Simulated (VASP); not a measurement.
A run of VASP 6.6.1 is set up as follows.

File INCAR:

```
SYSTEM = MgZn3O4
ALGO = Normal ; EDIFF = 1E-6
ENCUT = 520 ; GGA = PE
ISIF = 2 ; ISMEAR = 0
LASPH = .TRUE. ; LCHARG = .FALSE.
LREAL = .FALSE. ; LWAVE = .FALSE.
NBANDS = 41 ; NELM = 60
PREC = Accurate ; SIGMA = 0.1
```

KPOINTS

```
k-points
0
G
  4 4 6
  0 0 0
```

File POSCAR:

```
MgZn3O4
1.0
    3.2514586400     -4.5982569100      0.0000000000
    3.2514586400      4.5982569100      0.0000000000
    0.0000000000      0.0000000000      3.2514586400
Mg Zn O
1 3 4
Direct
    0.0000000000      0.0000000000      0.5000000000
    0.0000000000      0.5000000000      0.0000000000
    0.5000000000      0.0000000000      0.0000000000
    0.5000000000      0.5000000000      0.5000000000
    0.7500000000      0.7500000000      0.0000000000
    0.7500000000      0.2500000000      0.5000000000
    0.2500000000      0.2500000000      0.0000000000
    0.2500000000      0.7500000000      0.5000000000
```

Potentials or basis: VASP PAW PBE potentials, release 64 (Mg, Zn, O).

Launch:

```sh
$ cat potpaw_PBE.64/Mg/POTCAR potpaw_PBE.64/Zn/POTCAR potpaw_PBE.64/O/POTCAR > POTCAR
$ mpirun -np 1 vasp_std > vasp.out
```

Problem. Predict the largest force.

Solution. 0.249 eV/Å.

Problem. Predict the band gap on the k mesh.

Solution. 0.37 eV, direct.

Problem. Predict the pressure.

Solution. -20.2 GPa.

Stress tensor (GPa, compression positive):
```
-20.37   0.00   0.00
  0.00 -20.19   0.00
  0.00   0.00 -19.90
```

The PBE single point behind this (8 atoms in its input) took 2.1 min of wall time on one MPI rank of Intel Xeon Platinum 8259CL (Skylake/Cascade Lake). The host was shared with other jobs.
